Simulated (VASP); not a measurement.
A run of VASP 6.6.1 is set up as follows.

File INCAR:

```
SYSTEM = HfZr4C3
PREC     = Accurate       ! precision mode
ENCUT    = 600            ! plane-wave cutoff, eV
EDIFF    = 1E-6           ! SCF threshold, eV
ISMEAR   = 0              ! smearing method
SIGMA    = 0.2            ! smearing width, eV
LREAL    = .FALSE.        ! projectors in reciprocal space
LASPH    = .TRUE.         ! aspherical terms in the spheres
NELM     = 120            ! most SCF steps
ALGO     = Normal         ! electronic algorithm
ISIF     = 2              ! what is computed and relaxed
LWAVE    = .FALSE.        ! write WAVECAR
LCHARG   = .FALSE.        ! write CHGCAR
GGA      = PE             ! functional
NBANDS   = 45             ! bands
GGA_COMPAT= .FALSE.
```

KPOINTS

```
Automatic mesh
0
G
  4 4 4
  0 0 0
```

Contents of POSCAR:

```
HfZr4C3
1.0
   -3.0921581557      3.0921581557      3.0921581557
    3.0921581557     -3.0921581557      3.0921581557
    3.0921581557      3.0921581557     -3.0921581557
Zr Hf C
4 1 3
Direct
    0.4995048692      0.4995048692      0.4995048692
    0.0000000000      0.0000000000      0.5004951308
    0.0000000000      0.5004951308      0.0000000000
    0.5004951308      0.0000000000      0.0000000000
    0.0000000000      0.0000000000      0.0000000000
    0.0000000000      0.5000000000      0.5000000000
    0.5000000000      0.0000000000      0.5000000000
    0.5000000000      0.5000000000      0.0000000000
```

Potentials or basis: VASP PAW PBE potentials, release 64 (Zr_sv, Hf_pv, C).

Run with:

```sh
$ cat potpaw_PBE.64/Zr_sv/POTCAR potpaw_PBE.64/Hf_pv/POTCAR potpaw_PBE.64/C/POTCAR > POTCAR
$ mpirun -np 1 vasp_std > vasp.out
```

**Question.** What does it give for the largest force?

**Answer.** 0.038 eV/Å.

**Question.** Predict the pressure.

**Answer.** -0.1 GPa.

**Question.** Estimate the band gap on the k mesh.

**Answer.** Zero (bands 35 and 36 overlap by 1.23 eV).

Forces on the atoms (eV/Å):
```
Zr   0.022  0.022  0.022
Zr  -0.022 -0.022  0.022
Zr  -0.022  0.022 -0.022
Zr   0.022 -0.022 -0.022
Hf   0.000  0.000  0.000
C    0.000  0.000  0.000
C    0.000  0.000  0.000
C    0.000  0.000  0.000
```

Caveat: spin-orbit coupling is left out, which moves the levels of the heavy elements.

Cost: the PBE single point behind this (8 atoms in its input) needed 72 s of wall time on one MPI rank of Intel Xeon (Emerald Rapids). The host was shared with other jobs, which can slow a run.
